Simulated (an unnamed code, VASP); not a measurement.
HgTe in VASP and in the unnamed code

The input INCAR:

```
SYSTEM = HgTe
ALGO = Fast
EDIFF = 1E-6
ENCUT = 520
GGA = PE
ISIF = 2
ISMEAR = 0
LASPH = .True.
LCHARG = .True.
LELF = .True.
LREAL = .False.
LVHAR = .True.
LWAVE = .False.
NBANDS = 16
NELM = 100
PREC = Accurate
SIGMA = 0.15
```

KPOINTS

```
k-points
0
Gamma
  16 16 16
  0 0 0
```

File POSCAR:

```
HgTe
1.0
    0.0000000000      3.2416781247      3.3247980766
    3.2416781247      0.0000000000      3.3247980766
    3.2416781247      3.2416781247      0.0000000000
Hg Te
1 1
Direct
    0.0000000000      0.0000000000      0.0000000000
    0.7500000000      0.7500000000      0.7500000000
```

Input for the unnamed code:

```yaml
crystal:
  lattice:
    - [0.0, 3.2416781247, 3.3247980766]
    - [3.2416781247, 0.0, 3.3247980766]
    - [3.2416781247, 3.2416781247, 0.0]
  atoms:
    - { symbol: Hg, position: [0.0, 0.0, 0.0] }
    - { symbol: Te, position: [0.75, 0.75, 0.75] }
basis:
  ecutwfc: 420
kpoints:
  mp_grid: { grid: [16, 16, 16] }
hamiltonian:
  xc: pbe
scf:
  occupations: { method: gaussian, width: 0.15 }
output:
  forces: true
  stress: true
  eigenvalues: true
  write_density: true
  write_potential: true
  elf: true
  volumetric_format: npy
```

Change from the starting cell: strain -0.025 along x and y, +0.000 along z, atoms carried along.

Alike in both runs: task single point; functional PBE; k mesh 16 × 16 × 16; occupations gaussian, width 0.15 eV; no spin polarisation.

|  | VASP | unnamed code |
| --- | --- | --- |
| version | VASP 6.6.1 | unnamed code |
| potentials or method | VASP PAW PBE potentials, release 64 (Hg, Te) | scalar-relativistic, plane waves, PAW |
| plane-wave cutoff (eV) | 520 | 420 |
| valence electrons in the cell | 18 | 36 |

```tsv
	VASP	unnamed code	unnamed code less VASP
gap on the k mesh at the Fermi level (eV)	none	none	-
pressure (GPa)	2.0	2.0	-0.04
traceless stress, the component that is largest in VASP (GPa)	-0.24	-0.24	0.000
```

A gap of «none» marks a metal or a gap that the smearing closes. VASP's potentials hold 18 valence electrons a cell and the unnamed code's 36, so a difference there can come from the potentials and not from the codes.

Spin-orbit coupling is off throughout.

How long it took:

|  | VASP | unnamed code |
| --- | --- | --- |
| wall time | not given | 9.2 s |
| run on | 1 core | 2 threads |
| processor | virtual AMD Turin | AMD EPYC 9R45 (Zen 5) |
| launch command | `mpirun -np 1 vasp_std > vasp.out` | `dft run input.yaml --threads 2 --pin off --max-ram 5120MiB --backend cpu --events-out ev --progress --plain --runs-dir out` |

Each time is that of a single run on a shared host, so it is rough. A run may also have computed things that aren't shown. The unnamed code was a development build.
